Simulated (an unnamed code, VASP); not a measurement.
# Two plane-wave programs on Cl

```
Cl
1.0
    -1.38925    1.38925    3.44806
     1.38925   -1.38925    3.44806
     1.38925    1.38925   -3.44806
Cl
1
Direct
  0.00000 0.00000 0.00000
```

Alike in both runs: task single point; functional PBEsol; k mesh 20 × 20 × 20; occupations gaussian, width 0.1 eV; no spin polarisation.

|  | VASP | unnamed code |
| --- | --- | --- |
| version | VASP 6.6.1 | unnamed code |
| potentials or method | VASP PAW PBE potentials, release 64 (Cl) | scalar-relativistic, plane waves, PAW |
| plane-wave cutoff (eV) | 520 | 420 |
| valence electrons in the cell | 7 | 7 |

VASP gave:

| Property | Result |
| --- | --- |
| gap on the k mesh at the Fermi level (eV) | none |
| pressure (GPa) | -6.1 |
| traceless stress, the component that is largest in VASP (GPa) | 6.33 |

Task: Which values does the unnamed code return?

Result: gap on the k mesh at the Fermi level (eV): none; pressure (GPa): -6.1; traceless stress, the component that is largest in VASP (GPa): 6.36.

VASP's potentials were made for PBE, not for PBEsol. A gap of «none» marks a metal or a gap that the smearing closes.

How long it took:

- unnamed code: 13 s of wall time on 1 thread (processor not recorded), started by `dft run input.yaml --threads 1 --pin off --max-ram 1331MiB --backend cpu --events-out ev --progress --plain --runs-dir out`.

Each time is that of a single run on a shared host, so it is rough. A run may also have computed things that aren't shown. The unnamed code was a development build. These times show the scale of the cost.
